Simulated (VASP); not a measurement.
Set up this calculation in VASP 6.6.1, as the native input.

```
Task                   : single point
Functional             : LDA
Potentials or basis    : VASP PAW LDA potentials, release 64 (P)
Cutoff                 : 520 eV
k mesh                 : 12 × 12 × 1
Occupations            : gaussian, width 0.01 eV
Spin                   : no spin polarisation
Dipole correction      : yes
Further INCAR settings : ALGO = Normal; EDIFF = 1e-06; NBANDS = 12
```

The structure of P lies in POSCAR:

```
P
1.0
    3.2728107451      0.0000000000      0.0000000000
   -1.6364053726      2.8343372471      0.0000000000
    0.0000000000      0.0000000000     26.1518814016
P
2
Direct
    0.3333333333      0.6666666667      0.3241110472
    0.6666666667      0.3333333333      0.3709036029
```

These files were run (other wordings do the same):

INCAR

```
  ALGO = Normal
  DIPOL = 0.5 0.5 0.348
  EDIFF = 1E-6
  ENCUT = 520
  GGA = CA
  IDIPOL = 3
  ISIF = 2
  ISMEAR = 0
  LASPH = T
  LCHARG = F
  LDIPOL = T
  LREAL = F
  LWAVE = F
  NBANDS = 12
  NELM = 80
  PREC = Accurate
  SIGMA = 0.01
```

KPOINTS

```
k-points
0
Gamma
  12 12 1
```

Potentials or basis: VASP PAW LDA potentials, release 64 (P).

The run is started by

```bash
$ cat potpaw_LDA.64/P/POTCAR > POTCAR
$ mpirun -np 1 vasp_std > vasp.out
```

It gave:

```yaml
Largest_force: 0.017 eV/Å
Band_gap_on_the_k_mesh: 1.79 eV (least direct gap 2.06 eV)
```

Run time: 29 s on 1 thread of Intel(R) Xeon(R) 6975P-C (Granite Rapids), with other jobs on the host, peak memory 0.26 GiB.
